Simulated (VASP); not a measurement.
# Dy3C in VASP: further runs

Dy3C is run at these levels: PBE; tasks: single point.

Everything below comes from runs of VASP 6.6.1. Logs are shortened: lines on timing, memory, paths and dates and some standing lists are left out, and cuts for length are marked.

**1. The cell of the first run**

Symmetry: Pm-3m, No. 221, cubic system. Conventional cell: a = 4.405 Å, b = 4.405 Å, c = 4.405 Å, α = 90.00°, β = 90.00°, γ = 90.00°. Dy (site symmetry 4/mmm) has 8 Dy at 3.11 Å and 4 C at 3.11 Å within 4.1 Å. C (site symmetry m-3m) has 12 Dy at 3.11 Å within 4.1 Å.

The cell was built from a structure type or drawn by symmetry, and may not be a known phase.

**2. Single point, PBE**

File INCAR:

```
SYSTEM = Dy3C
PREC = Accurate ; ENCUT = 600
EDIFF = 1E-6 ; ISMEAR = 0
SIGMA = 0.2 ; LREAL = .False.
LASPH = .True. ; NELM = 200
ALGO = Normal ; ISIF = 2
LWAVE = .False. ; LCHARG = .False.
GGA = PE ; NBANDS = 24
GGA_COMPAT = .False. ; LMAXMIX = 6
```

File KPOINTS:

```
regular mesh
0
Gamma
  4 4 4
  0 0 0
```

File POSCAR:

```
Dy3C
1.0
    4.4051876558      0.0000000000      0.0000000000
    0.0000000000      4.4051876558      0.0000000000
    0.0000000000      0.0000000000      4.4051876558
Dy C
3 1
Direct
    0.0000000000      0.5000000000      0.5000000000
    0.5000000000      0.0000000000      0.5000000000
    0.5000000000      0.5000000000      0.0000000000
    0.0000000000      0.0000000000      0.0000000000
```

Potentials or basis: VASP PAW PBE potentials, release 64 (Dy_3, C), 4f in core.

Started as:

```
cat potpaw_PBE.64/Dy_3/POTCAR potpaw_PBE.64/C/POTCAR > POTCAR
mpirun -np 1 vasp_std > vasp.out
```

OUTCAR:

```text
SYSTEM = Dy3C
   PREC = Accurate
   ENCUT = 600
   EDIFF = 1E-6
   ISMEAR = 0
   LREAL = .False.
   LASPH = .True.
   NELM = 200
   ISIF = 2
   GGA = PE

 ion  position               nearest neighbor table
   1  0.000  0.500  0.500-   2 3.11   3 3.11   3 3.11   2 3.11   2 3.11   3 3.11   3 3.11   2 3.11

   2  0.500  0.000  0.500-   1 3.11   3 3.11   3 3.11   1 3.11   3 3.11   3 3.11   1 3.11   1 3.11

   3  0.500  0.500  0.000-   1 3.11   2 3.11   1 3.11   2 3.11   2 3.11   2 3.11   1 3.11   1 3.11

   4  0.000  0.000  0.000-

  LATTYP: Found a simple cubic cell.
 ALAT       =     4.4051876558

  Lattice vectors:

 A1 = (   4.4051876558,   0.0000000000,   0.0000000000)
 A2 = (   0.0000000000,   4.4051876558,   0.0000000000)
 A3 = (   0.0000000000,   0.0000000000,   4.4051876558)

Analysis of symmetry for initial positions (statically):
=====================================================================
 Subroutine PRICEL returns:
 Original cell was already a primitive cell.

 Routine SETGRP: Setting up the symmetry group for a
 simple cubic supercell.

 Subroutine GETGRP returns: Found 48 space group operations
 (whereof 48 operations were pure point group operations)
 out of a pool of 48 trial point group operations.

The static configuration has the point symmetry O_h .

Analysis of symmetry for dynamics (positions and initial velocities):
=====================================================================
 Subroutine PRICEL returns:
 Original cell was already a primitive cell.

 Routine SETGRP: Setting up the symmetry group for a
 simple cubic supercell.

 Subroutine GETGRP returns: Found 48 space group operations
 (whereof 48 operations were pure point group operations)
 out of a pool of 48 trial point group operations.

The dynamic configuration has the point symmetry O_h .

 Subroutine INISYM returns: Found 48 space group operations
 (whereof 48 operations are pure point group operations),
 and found     1 'primitive' translations

----------------------------------------------------------------------------------------

                                     Primitive cell

  volume of cell :      85.4857

  direct lattice vectors                    reciprocal lattice vectors
     4.405187656  0.000000000  0.000000000     0.227005085  0.000000000  0.000000000
     0.000000000  4.405187656  0.000000000     0.000000000  0.227005085  0.000000000
     0.000000000  0.000000000  4.405187656     0.000000000  0.000000000  0.227005085

  length of vectors
     4.405187656  4.405187656  4.405187656     0.227005085  0.227005085  0.227005085

  position of ions in fractional coordinates (direct lattice)
     0.000000000  0.500000000  0.500000000
     0.500000000  0.000000000  0.500000000
     0.500000000  0.500000000  0.000000000
     0.000000000  0.000000000  0.000000000

  ion indices of the primitive-cell ions
   primitive index   ion index
                 1           1
                 2           2
                 3           3
                 4           4

----------------------------------------------------------------------------------------

 KPOINTS: regular mesh

Automatic generation of k-mesh.
 Grid dimensions read from file:
 generate k-points for:    4    4    4

 Generating k-lattice:

  Cartesian coordinates                     Fractional coordinates (reciprocal lattice)
     0.056751271  0.000000000  0.000000000     0.250000000  0.000000000  0.000000000
     0.000000000  0.056751271  0.000000000     0.000000000  0.250000000  0.000000000
     0.000000000  0.000000000  0.056751271     0.000000000  0.000000000  0.250000000

  Length of vectors
     0.056751271  0.056751271  0.056751271

  Shift w.r.t. Gamma in fractional coordinates (k-lattice)
     0.000000000  0.000000000  0.000000000

 Subroutine IBZKPT returns following result:
 ===========================================

 Found     10 irreducible k-points:

 Following reciprocal coordinates:
            Coordinates               Weight
  0.000000  0.000000  0.000000      1.000000
  0.250000  0.000000  0.000000      6.000000
  0.500000  0.000000  0.000000      3.000000
  0.250000  0.250000  0.000000     12.000000
  0.500000  0.250000  0.000000     12.000000
  0.500000  0.500000  0.000000      3.000000
  0.250000  0.250000  0.250000      8.000000
  0.500000  0.250000  0.250000     12.000000
  0.500000  0.500000  0.250000      6.000000
  0.500000  0.500000  0.500000      1.000000
   k-points           NKPTS =     10   k-points in BZ     NKDIM =     10   number of bands    NBANDS=     24
   number of dos      NEDOS =    301   number of ions     NIONS =      4
   total plane-waves  NPLWV =  46656
   dimension x,y,z NGX =    36 NGY =   36 NGZ =   36
   dimension x,y,z NGXF=    72 NGYF=   72 NGZF=   72
   ions per type =               3   1
   NGX,Y,Z   is equivalent  to a cutoff of  13.59, 13.59, 13.59 a.u.
   NGXF,Y,Z  is equivalent  to a cutoff of  27.17, 27.17, 27.17 a.u.
 SYSTEM =  Dy3C
   PREC   = accura    normal or accurate (medium, high low for compatibility)
   ISTART =      0    job   : 0-new  1-cont  2-samecut
   ICHARG =      2    charge: 1-file 2-atom 10-const
   ISPIN  =      1    spin polarized calculation?
   LNONCOLLINEAR =      F non collinear calculations
   LSORBIT =      F    spin-orbit coupling
   LASPH  =      T    aspherical Exc in radial PAW
   ENCUT  =  600.0 eV  44.10 Ry    6.64 a.u.   8.80  8.80  8.80*2*pi/ulx,y,z
   NELM   =    200;   NELMIN=  2; NELMDL= -5     # of ELM steps
   EDIFF  = 0.1E-05   stopping-criterion for ELM
   LREAL  =      F    real-space projection
   EDIFFG = 0.1E-04   stopping-criterion for IOM
   NSW    =      0    number of steps for IOM
   IBRION =     -1    ionic relax: 0-MD 1-quasi-New 2-CG
   NFREE  =      0    steps in history (QN), initial steepest desc. (CG)
   ISIF   =      2    stress and relaxation
   ISYM   =      2    0-nonsym 1-usesym 2-fastsym
   POTIM  = 0.5000    time-step for ionic-motion
   TEBEG  =    0.0;   TEEND  =   0.0 temperature during run
   PSTRESS=    0.0 pullay stress
   NELECT =      31.0000    total number of electrons
   NUPDOWN=      -1.0000    fix difference up-down
   EMIN   =  10.00;   EMAX   =-10.00  energy-range for DOS
   EFERMI =   0.00;   METHOD = LEGACY
   ISMEAR =     0;   SIGMA  =   0.20  broadening in eV -4-tet -1-fermi 0-gaus
   EFERMI_NEDOS =   21; number of points for ismear=-14 and -15
   IALGO  =     38    algorithm
   IMIX   =      4    mixing-type and parameters
     AMIX     =   0.40;   BMIX     =  1.00
     AMIX_MAG =   1.60;   BMIX_MAG =  1.00
  volume/ion in A,a.u.               =      21.37       144.22
  Fermi-wavevector in a.u.,A,eV,Ry     =   1.167430  2.206123 18.543294  1.362894
  Thomas-Fermi vector in A             =   2.303931
   LORBIT       =      0    0 simple, 1 ext, 2 COOP (PROOUT), +10 PAW based schemes
   GGA     = PE    functional components
   LHFCALC =     F    Hartree Fock is set to
   AEXX    =    0.0000 exact exchange contribution
   IVDW    =     0    specifies the selected vdW correction
   LEPSILON=     F    determine dielectric tensor
   LRPA    =     F    only Hartree local field effects (RPA)
 non-spin polarized calculation
 Gauss-broadening in eV      SIGMA  =   0.20
  energy-cutoff  :      600.00
  volume of cell :       85.49
 maximum number of plane-waves:      2897
 NGX is ok and might be reduce to    36
   NGX = 17   NGY = 17   NGZ = 17

 number of electron      31.0000000 magnetization

 Free energy of the ion-electron system (eV)
  ---------------------------------------------------
  ext. energy  EPLUGINS =         0.00000000
  ---------------------------------------------------
  free energy    TOTEN  =       -19.28191176 eV

  energy without entropy =      -19.15748176  energy(sigma->0) =      -19.21969676

 E-fermi :   4.2406     XC(G=0): -10.8179

 val. band max:        4.2340049214   @ k =   0.5000   0.2500   0.0000
 cond. band min:       4.2818308132   @ k =   0.5000   0.5000   0.0000
 fundamental gap:      0.0478258918
 Fermi energy:         4.2406461061

 k-point     1 :       0.0000    0.0000    0.0000
  band No.  band energies     occupation
      1     -19.5609      2.00000
      2     -19.5609      2.00000
      3     -19.5609      2.00000
      4     -18.6738      2.00000
      5     -18.6738      2.00000
      6     -18.6738      2.00000
[... 16 lines left out ...]
     23       8.3820      0.00000
     24      10.8844      0.00000

 k-point     2 :       0.2500    0.0000    0.0000
  band No.  band energies     occupation
      1     -19.4541      2.00000
      2     -19.4541      2.00000
      3     -19.3983      2.00000
      4     -18.7241      2.00000
      5     -18.7241      2.00000
      6     -18.6956      2.00000
[... 16 lines left out ...]
     23       9.1011      0.00000
     24       9.1012      0.00000

 k-point     3 :       0.5000    0.0000    0.0000
  band No.  band energies     occupation
      1     -19.3050      2.00000
      2     -19.3050      2.00000
      3     -19.0147      2.00000
      4     -18.8862      2.00000
      5     -18.8243      2.00000
      6     -18.8243      2.00000
[... 16 lines left out ...]
     23       7.0717      0.00000
     24       7.0945      0.00000
[... 136 lines left out ...]
 k-point     9 :       0.5000    0.5000    0.2500
  band No.  band energies     occupation
      1     -19.8492      2.00000
      2     -19.4570      2.00000
      3     -19.2745      2.00000
      4     -19.2745      2.00000
      5     -18.4550      2.00000
      6     -18.3949      2.00000
[... 16 lines left out ...]
     23       8.2006      0.00000
     24       8.2006      0.00000

 k-point    10 :       0.5000    0.5000    0.5000
  band No.  band energies     occupation
      1     -20.0641      2.00000
      2     -19.4511      2.00000
      3     -19.4511      2.00000
      4     -19.4511      2.00000
      5     -18.2076      2.00000
      6     -18.2076      2.00000
[... 16 lines left out ...]
     23       7.8113      0.00000
     24       7.8113      0.00000

------------------------ aborting loop because EDIFF is reached ----------------------------------------

  FORCE on cell =-STRESS in cart. coord.  units (eV):
  Direction    XX          YY          ZZ          XY          YZ          ZX
  --------------------------------------------------------------------------------------
  -------------------------------------------------------------------------------------
  Total        0.0157454      0.0157454      0.0157454      0.0000000     -0.0000000      0.0000000
  in kB        0.2951009      0.2951009      0.2951009      0.0000000     -0.0000000      0.0000000
  external PRESSURE =       0.2951009 kB  Pullay stress =       0.0000000 kB

 VOLUME and BASIS-vectors are now :
 -----------------------------------------------------------------------------
  energy-cutoff  :      600.00
  volume of cell :       85.49
      direct lattice vectors                 reciprocal lattice vectors
     4.405187656  0.000000000  0.000000000     0.227005085  0.000000000  0.000000000
     0.000000000  4.405187656  0.000000000     0.000000000  0.227005085  0.000000000
     0.000000000  0.000000000  4.405187656     0.000000000  0.000000000  0.227005085

 POSITION                                       TOTAL-FORCE (eV/Angst)
 -----------------------------------------------------------------------------------
      0.00000      2.20259      2.20259         0.000000      0.000000      0.000000
      2.20259      0.00000      2.20259         0.000000      0.000000      0.000000
      2.20259      2.20259      0.00000         0.000000      0.000000      0.000000
      0.00000      0.00000      0.00000         0.000000      0.000000      0.000000
 -----------------------------------------------------------------------------------
    total drift:                                0.000000      0.000000      0.000000

  FREE ENERGIE OF THE ION-ELECTRON SYSTEM (eV)
  ---------------------------------------------------
  free  energy   TOTEN  =       -19.2819117566 eV

  energy  without entropy=      -19.1574817623  energy(sigma->0) =      -19.21969676
```

It took 15 s on 1 thread of AMD EPYC 9R45 (Zen 5), shared host; peak memory 0.18 GiB.

Results:

```yaml
Free_energy: -19.2819 eV
Pressure: 0.0 GPa
Band_gap_on_the_k_mesh: zero (an odd number of electrons rules out a gap without spin polarisation)
```

Caveat: spin-orbit coupling is left out, which moves the levels of the heavy elements; the 4f electrons are frozen in the core, so they carry no moment and show no levels. Spin polarisation is off, so any magnetic state and its effect on volume and gap are missing.

**3. Single point, PBE**

This run uses another cell than the first one, of 29.66 Å³/atom.

File INCAR:

```
SYSTEM = Dy3C
ALGO = Normal
EDIFF = 1E-6
ENCUT = 600
GGA = PE
GGA_COMPAT = .FALSE.
ISIF = 2
ISMEAR = 0
LASPH = .TRUE.
LCHARG = .FALSE.
LMAXMIX = 6
LREAL = .FALSE.
LWAVE = .FALSE.
NBANDS = 24
NELM = 200
PREC = Accurate
SIGMA = 0.2
```

File KPOINTS:

```
k-points
0
G
  5 5 5
  0 0 0
```

File POSCAR:

```
Dy3C
1.0
    4.9137550687      0.0000000000      0.0000000000
    0.0000000000      4.9137550687      0.0000000000
    0.0000000000      0.0000000000      4.9137550687
Dy C
3 1
Direct
    0.0000000000      0.5000000000      0.5000000000
    0.5000000000      0.0000000000      0.5000000000
    0.5000000000      0.5000000000      0.0000000000
    0.5000000000      0.5000000000      0.5000000000
```

Potentials or basis: VASP PAW PBE potentials, release 64 (Dy_3, C), 4f in core.

Started as:

```
cat potpaw_PBE.64/Dy_3/POTCAR potpaw_PBE.64/C/POTCAR > POTCAR
mpirun -np 1 vasp_std > vasp.out
```

Run time: 18 s. Hardware: 1 thread of AMD EPYC 9R45 (Zen 5), shared host; peak memory 0.22 GiB.

The run converged. Its results:

- Free energy: -21.8272 eV
- Pressure: 0.5 GPa
- Band gap on the k mesh: zero (an odd number of electrons rules out a gap without spin polarisation)

Levels at points of the mesh, in eV from the Fermi level:
```tsv
k point	band 12	band 13	band 14	band 15	band 16	band 17	band 18	band 19	band 20	band 21
(0.00, 0.00, 0.00)	-0.78	-0.78	-0.54	-0.54	-0.54	-0.48	-0.48	-0.48	3.35	3.35
```

Caveat: spin-orbit coupling is left out, which moves the levels of the heavy elements; the 4f electrons are frozen in the core, so they carry no moment and show no levels.

**4. Single point, PBE**

This run uses another cell than the first one, of 20.97 Å³/atom.

File INCAR:

```
SYSTEM = Dy3C
PREC = Accurate ; ENCUT = 600
EDIFF = 1E-6 ; ISMEAR = 0
SIGMA = 0.2 ; LREAL = .FALSE.
LASPH = .TRUE. ; NELM = 200
ALGO = Normal ; ISIF = 2
LWAVE = .FALSE. ; LCHARG = .FALSE.
GGA = PE ; NBANDS = 24
GGA_COMPAT = .FALSE. ; LMAXMIX = 6
```

File KPOINTS:

```
regular mesh
0
G
  4 4 5
  0 0 0
```

File POSCAR:

```
Dy3C
1.0
    4.4077140803      0.0000000000      0.0000000000
    0.0000000000      4.4077140803      0.0000000000
    0.0000000000      0.0000000000      4.3166835356
Dy C
3 1
Direct
    0.0000000000      0.0000000000      0.5000000000
    0.0000000000      0.5000000000      0.0000000000
    0.5000000000      0.0000000000      0.0000000000
    0.5000000000      0.5000000000      0.5000000000
```

Potentials or basis: VASP PAW PBE potentials, release 64 (Dy_3, C), 4f in core.

Started as:

```
cat potpaw_PBE.64/Dy_3/POTCAR potpaw_PBE.64/C/POTCAR > POTCAR
mpirun -np 1 vasp_std > vasp.out
```

OUTCAR:

```text
SYSTEM = Dy3C
   PREC = Accurate
   ENCUT = 600
   EDIFF = 1E-6
   ISMEAR = 0
   LREAL = .FALSE.
   LASPH = .TRUE.
   NELM = 200
   ISIF = 2
   GGA = PE

 ion  position               nearest neighbor table
   1  0.000  0.000  0.500-   2 3.08   3 3.08   2 3.08   3 3.08   2 3.08   2 3.08   3 3.08   3 3.08

   2  0.000  0.500  0.000-   1 3.08   1 3.08   1 3.08   1 3.08   3 3.12   3 3.12   3 3.12   3 3.12

   3  0.500  0.000  0.000-   1 3.08   1 3.08   1 3.08   1 3.08   2 3.12   2 3.12   2 3.12   2 3.12

   4  0.500  0.500  0.500-

[... 679 lines left out ...]
  --------------------------------------------------------------------------------------
  -------------------------------------------------------------------------------------
  Total        0.1114243      0.1114243      0.2716066      0.0000000      0.0000000      0.0000000
  in kB        2.1286954      2.1286954      5.1888819      0.0000000      0.0000000      0.0000000
  external PRESSURE =       3.1487576 kB  Pullay stress =       0.0000000 kB

 VOLUME and BASIS-vectors are now :
 -----------------------------------------------------------------------------
  energy-cutoff  :      600.00
  volume of cell :       83.86
      direct lattice vectors                 reciprocal lattice vectors
     4.407714080  0.000000000  0.000000000     0.226874970  0.000000000  0.000000000
     0.000000000  4.407714080  0.000000000     0.000000000  0.226874970  0.000000000
     0.000000000  0.000000000  4.316683536     0.000000000  0.000000000  0.231659326

 POSITION                                       TOTAL-FORCE (eV/Angst)
 -----------------------------------------------------------------------------------
      0.00000      0.00000      2.15834         0.000000      0.000000      0.000000
      0.00000      2.20386      0.00000         0.000000      0.000000      0.000000
      2.20386      0.00000      0.00000         0.000000      0.000000      0.000000
      2.20386      2.20386      2.15834         0.000000      0.000000      0.000000
 -----------------------------------------------------------------------------------
    total drift:                                0.000000      0.000000     -0.000000

  FREE ENERGIE OF THE ION-ELECTRON SYSTEM (eV)
  ---------------------------------------------------
  free  energy   TOTEN  =       -19.3179371079 eV

  energy  without entropy=      -19.2157109228  energy(sigma->0) =      -19.26682402
```

It took 23 s on 1 thread of AMD EPYC 9R45 (Zen 5), shared host; peak memory 0.19 GiB.

Results:

| Item | Value |
| --- | --- |
| Free energy | -19.3179 eV |
| Pressure | 0.3 GPa |
| Band gap on the k mesh | zero (an odd number of electrons rules out a gap without spin polarisation) |

Stress tensor (GPa, compression positive):
```
0.21 0.00 0.00
0.00 0.21 0.00
0.00 0.00 0.52
```

Levels at points of the mesh, in eV from the Fermi level:
| k point | band 11 | band 12 | band 13 | band 14 | band 15 | band 16 | band 17 | band 18 | band 19 | band 20 |
| --- | --- | --- | --- | --- | --- | --- | --- | --- | --- | --- |
| (0.00, 0.00, 0.00) | -4.22 | -1.44 | -1.33 | -1.16 | -1.11 | -1.11 | -0.60 | -0.60 | -0.51 | 0.31 |
| (0.50, 0.00, 0.00) | -4.04 | -2.14 | -1.81 | -1.70 | -0.58 | 0.76 | 1.62 | 1.65 | 1.91 | 2.05 |
| (0.50, 0.50, 0.00) | -2.84 | -2.84 | -2.26 | -0.27 | 0.01 | 0.01 | 0.79 | 2.11 | 2.11 | 2.89 |

Caveat: spin-orbit coupling is left out, which moves the levels of the heavy elements; the 4f electrons are frozen in the core, so they carry no moment and show no levels.

**5. Summary**

```tsv
cell	k mesh	gap on the mesh (eV)	pressure (GPa)
a = 4.405 Å, 4 atoms, atomic positions A	4 × 4 × 4	none	0.0
a = 4.914 Å, 4 atoms, atomic positions B	5 × 5 × 5	none	0.5
a = 4.408, b = 4.408, c = 4.317 Å, 4 atoms, atomic positions A	4 × 4 × 5	none	0.3
```

Alike in all rows: task single point; level PBE; potentials or basis VASP PAW PBE potentials, release 64 (Dy_3, C), 4f in core; no spin polarisation; cutoff (eV) 600; smearing gaussian 0.2 eV.

Caveats: spin-orbit coupling is left out, which moves the levels of the heavy elements; the 4f electrons are frozen in the core, so they carry no moment and show no levels.

Absolute energies hang on the potentials; compare differences alone.
